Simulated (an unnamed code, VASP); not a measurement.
## CdSiN2: VASP beside the unnamed code

The input INCAR:

```
SYSTEM = CdSiN2
PREC = Accurate ; ENCUT = 700
EDIFF = 1E-6 ; ISMEAR = -1
SIGMA = 0.02 ; LREAL = .FALSE.
LASPH = .TRUE. ; NELM = 120
ALGO = Normal ; ISIF = 2
LWAVE = .FALSE. ; LCHARG = .TRUE.
GGA = PE ; LELF = .TRUE.
LVHAR = .TRUE. ; NBANDS = 44
GGA_COMPAT = .FALSE.
```

Contents of KPOINTS:

```
regular mesh
0
G
  6 6 2
  0 0 0
```

The input POSCAR:

```
CdSiN2
1.0
    3.0498862712      0.0000000000      0.0000000000
    0.0000000000      3.0498862712      0.0000000000
    0.0000000000      0.0000000000     10.2029294867
Cd N Si
2 4 2
Direct
    0.5000000000      0.0000000000      0.8612896092
    0.0000000000      0.5000000000      0.1387103908
    0.5000000000      0.5000000000      0.0000000000
    0.0000000000      0.0000000000      0.3241738653
    0.5000000000      0.5000000000      0.5000000000
    0.0000000000      0.0000000000      0.6758261347
    0.5000000000      0.0000000000      0.3956506726
    0.0000000000      0.5000000000      0.6043493274
```

Input for the unnamed code:

```yaml
crystal:
  lattice:
    - [3.0498862712, 0.0, 0.0]
    - [0.0, 3.0498862712, 0.0]
    - [0.0, 0.0, 10.2029294867]
  atoms:
    - { symbol: Cd, position: [0.5, 0.0, 0.8612896092] }
    - { symbol: "N", position: [0.5, 0.5, 0.0] }
    - { symbol: Cd, position: [0.0, 0.5, 0.1387103908] }
    - { symbol: "N", position: [0.0, 0.0, 0.3241738653] }
    - { symbol: Si, position: [0.5, 0.0, 0.3956506726] }
    - { symbol: "N", position: [0.5, 0.5, 0.5] }
    - { symbol: Si, position: [0.0, 0.5, 0.6043493274] }
    - { symbol: "N", position: [0.0, 0.0, 0.6758261347] }
kpoints:
  mp_grid: { grid: [6, 6, 2] }
hamiltonian:
  xc: pbe
scf:
  occupations: { method: fermi_dirac, width: 0.02 }
  n_extra_bands: 6
output:
  forces: true
  stress: true
  eigenvalues: true
```

Alike in both runs: task single point; functional PBE; k mesh 6 × 6 × 2; occupations fermi-dirac, width 0.02 eV; no spin polarisation.

|  | VASP | unnamed code |
| --- | --- | --- |
| version | VASP 6.6.1 | unnamed code |
| potentials or method | VASP PAW PBE potentials, release 64 (Cd_sv_GW, N, Si) | plane waves, PAW |
| plane-wave cutoff (eV) | 700 | 420 |
| valence electrons in the cell | 68 | 68 |

```tsv
	VASP	unnamed code	unnamed code less VASP
pressure (GPa)	11.0	11.2	+0.19
rms of the force components (eV/Å)	0.209	0.206	-0.0027
```

How long it took:

|  | VASP | unnamed code |
| --- | --- | --- |
| wall time | not given | 3.4 s |
| run on | 1 core | 2 threads |
| processor | Intel Xeon Platinum 8488C (Sapphire Rapids) | Arm Neoverse V2 |
| launch command | `mpirun -np 1 vasp_std > vasp.out` | `dft run input.yaml --threads 2 --pin off --max-ram 3686MiB --backend cpu --events-out ev --progress --plain --runs-dir out` |

Each time is that of a single run on a shared host, so it is rough. A run may also have computed things that aren't shown. The unnamed code was a development build. These times show the scale of the cost.
